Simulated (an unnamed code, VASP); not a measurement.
Two plane-wave programs on BaTiO3

Contents of POSCAR:

```
BaTiO3
1.0
    3.8782201961      0.0000000000      0.0000000000
    0.0000000000      3.8782201961      0.0000000000
    0.0000000000      0.0000000000      4.0147687457
Ba Ti O
1 1 3
Direct
    0.0000000000      0.0000000000      0.0012632189
    0.5000000000      0.5000000000      0.4865967829
    0.5000000000      0.5000000000      0.0232325493
    0.5000000000      0.0000000000      0.5159537245
    0.0000000000      0.5000000000      0.5159537245
```

The input INCAR.step1:

```
SYSTEM = BaTiO3
PREC = Accurate ; ENCUT = 520
EDIFF = 1E-5 ; ISMEAR = 0
SIGMA = 0.01 ; LREAL = .FALSE.
LASPH = .TRUE. ; NELM = 80
ALGO = Normal ; ISIF = 2
LWAVE = .TRUE. ; LCHARG = .FALSE.
NBANDS = 28 ; GGA = PE
KPAR = 2
```

File INCAR.step2:

```
SYSTEM = BaTiO3
PREC = Accurate ; ENCUT = 520
EDIFF = 1E-6 ; ISMEAR = 0
SIGMA = 0.01 ; LREAL = .FALSE.
LASPH = .TRUE. ; NELM = 80
ALGO = Normal ; ISIF = 2
LWAVE = .FALSE. ; LCHARG = .FALSE.
GGA = PE ; LHFCALC = .TRUE.
HFSCREEN = 0.2079 ; PRECFOCK = Fast
NBANDS = 28 ; ISTART = 1
KPAR = 2
```

The input KPOINTS:

```
Automatic mesh
0
G
  4 4 4
  0 0 0
```

Input for the unnamed code:

```yaml
crystal:
  lattice:
    - [3.8782201961, 0.0, 0.0]
    - [0.0, 3.8782201961, 0.0]
    - [0.0, 0.0, 4.0147687457]
  atoms:
    - { symbol: Ba, position: [0.0, 0.0, 0.0012632189] }
    - { symbol: Ti, position: [0.5, 0.5, 0.4865967829] }
    - { symbol: O, position: [0.5, 0.5, 0.0232325493] }
    - { symbol: O, position: [0.5, 0.0, 0.5159537245] }
    - { symbol: O, position: [0.0, 0.5, 0.5159537245] }
kpoints:
  mp_grid: { grid: [4, 4, 4] }
  band_path:
    path:
      - [0.0, 0.0, 0.0]
      - [0.0, 0.5, 0.0]
      - [0.5, 0.5, 0.0]
      - [0.0, 0.0, 0.5]
      - [0.0, 0.5, 0.5]
      - [0.5, 0.5, 0.5]
      - [-0.5, -0.5, 0.489583]
    npoints: 1
hamiltonian:
  xc: hse06
scf:
  occupations: { method: fixed }
  n_extra_bands: 5
output:
  forces: true
  stress: true
  eigenvalues: true
```

Change from the starting cell: hydrostatic strain -2.4%.

Alike in both runs: task single point; functional HSE06; k mesh 4 × 4 × 4; no spin polarisation.

|  | VASP | unnamed code |
| --- | --- | --- |
| version | VASP 6.6.1 | unnamed code |
| potentials or method | VASP PAW PBE potentials, release 64 (Ba_sv, Ti_sv, O) | plane waves, PAW |
| plane-wave cutoff (eV) | 520 | 420 |
| occupations | gaussian, width 0.01 eV | fixed |
| valence electrons in the cell | 40 | 40 |

```tsv
	VASP	unnamed code	unnamed code less VASP
gap on the k mesh at the Fermi level (eV)	3.35	3.41	+0.067
pressure (GPa)	12.1	10.0	-2.09
traceless stress, the component that is largest in VASP (GPa)	-3.52	-3.43	+0.092
rms of the force components (eV/Å)	0.058	0.068	+0.0099
```

Atom by atom the forces differ by 0.013 eV/Å (rms over components). The unnamed code's warnings: stress exchange threshold loose, stress scf threshold loose.

Neither program's run includes spin-orbit coupling.

Run times:

- unnamed code: 31 s of wall time on 4 threads of an Arm Neoverse V2, started by `dft run input.yaml --threads 4 --pin off --max-ram 5529MiB --backend cpu --events-out ev --progress --plain --runs-dir out`.

Each run was timed once on a shared host, so it is rough. A time includes anything else that the run computed. The unnamed code was a development build. These times show the scale of the cost.
